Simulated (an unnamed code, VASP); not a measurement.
## HfC: VASP beside the unnamed code

```
CELL_PARAMETERS angstrom
3.23548 0.00000 0.00000
-1.61774 2.80201 0.00000
0.00000 0.00000 2.91438
ATOMIC_POSITIONS crystal
Hf 0.00000 0.00000 0.00000
C 0.33333 0.66667 0.50000
```

Change from the starting cell: volume scaled by 1, crystal datasets.

Alike in both runs: task single point; functional PBE; k mesh 14 × 14 × 13; occupations fermi-dirac, width 0.08 eV; no spin polarisation.

|  | VASP | unnamed code |
| --- | --- | --- |
| version | VASP 6.6.1 | unnamed code |
| potentials or method | VASP PAW PBE potentials, release 64 (Hf_pv, C), cutoff 520 eV | all-electron PAW with datasets made for the crystal, scalar-relativistic |

|  | VASP | unnamed code | unnamed code less VASP |
| --- | --- | --- | --- |
| pressure (GPa) | -0.8 | 0.1 | +0.90 |
| traceless stress, the component that is largest in VASP (GPa) | -0.38 | 0.02 | +0.405 |

The unnamed code ran all-electron here, and VASP with PAW potentials.

Spin-orbit coupling is off throughout.

Run times:

|  | VASP | unnamed code |
| --- | --- | --- |
| wall time | not given | 33 s |
| run on | 1 core | 1 thread |
| processor | Intel Xeon Platinum 8488C (Sapphire Rapids) | Arm Neoverse V2 |
| launch command | `mpirun -np 1 vasp_std > vasp.out` | `dft run input.yaml --threads 1 --pin off --max-ram 2048MiB --backend cpu --events-out ev --progress --plain --runs-dir out` |

Each time is that of a single run on a shared host, so it is rough. A run may also have computed things that aren't shown. The unnamed code was a development build.
